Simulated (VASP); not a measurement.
Pb2SeS, 4 atoms in the cell. The typed cell holds 4 atoms: a = 4.172 Å, b = 4.172 Å, c = 6.075 Å, α = 90.00°, β = 90.00°, γ = 90.00°. 

- Program: VASP 6.6.1
- Task: single point
- Functional: PBEsol
- Potentials or basis: VASP PAW PBE potentials, release 64 (S, Se, Pb_d)
- Cutoff: 400 eV
- k mesh: 4 × 4 × 2
- Occupations: fermi-dirac, width 0.05 eV
- Spin: no spin polarisation
- Dipole correction: no
- Charge: -2
- Further INCAR settings: ALGO = Normal; EDIFF = 1e-06; NBANDS = 28; NELECT = 42.0

Potentials or basis: VASP PAW PBE potentials, release 64 (S, Se, Pb_d).

The run is started by

```console
$ cat potpaw_PBE.64/S/POTCAR potpaw_PBE.64/Se/POTCAR potpaw_PBE.64/Pb_d/POTCAR > POTCAR
$ mpirun -np 1 vasp_std > vasp.out
```

Hardware: 1 thread of Intel Xeon 8481C (shared host).

**Question.** How long does it take, and how much memory?

**Answer.** Run time: 27 s on 1 thread of Intel Xeon 8481C (shared host), peak memory 0.19 GiB. Counts: scf iterations 13, k points 20.
